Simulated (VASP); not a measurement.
Runs of VASP 6.6.1 on K3SF. The structure is that of space group Pm-3m (No. 221), or close to it. The cells are those of the table. 

| level | cell | gap on the mesh (eV) | pressure (GPa) |
| --- | --- | --- | --- |
| PBE | a = 5.932 Å, 5 atoms | 1.89 | (b) |
| r2SCAN | a = 6.048 Å, 5 atoms | 2.32 | -0.7 |
| PBE | a = 6.009 Å, 5 atoms | 1.89 | (a) |
| PBE | a = 5.828 Å, 5 atoms | 1.88 | 0.9 |
| r2SCAN | a = 5.811 Å, 5 atoms | 2.30 | 0.9 |

Alike in all rows: task single point; potentials or basis VASP PAW PBE potentials, release 64 (F, S, K_sv); no spin polarisation; k mesh 4 × 4 × 4; cutoff (eV) 520; smearing gaussian 0.01 eV.

Question: Estimate the missing entries.

Answer: (a) -0.3; (b) 0.1.

Caveats: the PAW data sets were made with another functional, which shifts forces and pressure a little (at least some runs).

A k mesh can miss the band edges.

Timing: 5 timed runs behind this (inputs of 5 atoms) took 49 s to 4.1 min of wall time each (median 93 s), on one MPI rank of Intel Xeon 8481C. The hosts were shared with other jobs, which can slow a run.
